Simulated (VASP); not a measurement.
MoSe:

```
Mo Se
1.0
     0.00000    2.83929    2.83929
     2.83929    0.00000    2.83929
     2.83929    2.83929    0.00000
Mo Se
1 1
Cartesian
  0.0000 0.0000 0.0000
  1.4196 1.4196 1.4196
```

Base run:

- Program: VASP 6.6.1
- Functional: PBE
- Potentials or basis: VASP PAW PBE potentials, release 64 (Mo_sv, Se)
- Cutoff: 520 eV
- k mesh: 12 × 12 × 12
- Occupations: gaussian, width 0.1 eV
- Spin: collinear spin
- Starting moments: [1.13, 0.0] μB
- Fixed moment: 1.5 μB

Its results: pressure 1.2 GPa; site moments Mo +1.29; Se -0.01 μB.

Q: The run is repeated on the same cell with these changes: fixed moment from 1.5 μB to 0.75 μB; moments at the start from [1.13, 0.0] to [0.6, -0.01]. What comes out?

A: Pressure -0.7 GPa; site moments Mo +0.69; Se -0.02 μB.

Caveats: the total moment is fixed, so each spin has its own Fermi level and the state may be an excited one.

Of two timed runs behind this (PBE single point; inputs of 2 atoms), the shorter took 1.8 min of wall time and the longer 2 min, on one MPI rank of Intel Xeon Platinum 8488C (Sapphire Rapids). Launch command: `mpirun -np 1 vasp_std > vasp.out`. The hosts were shared, so the times are rough.
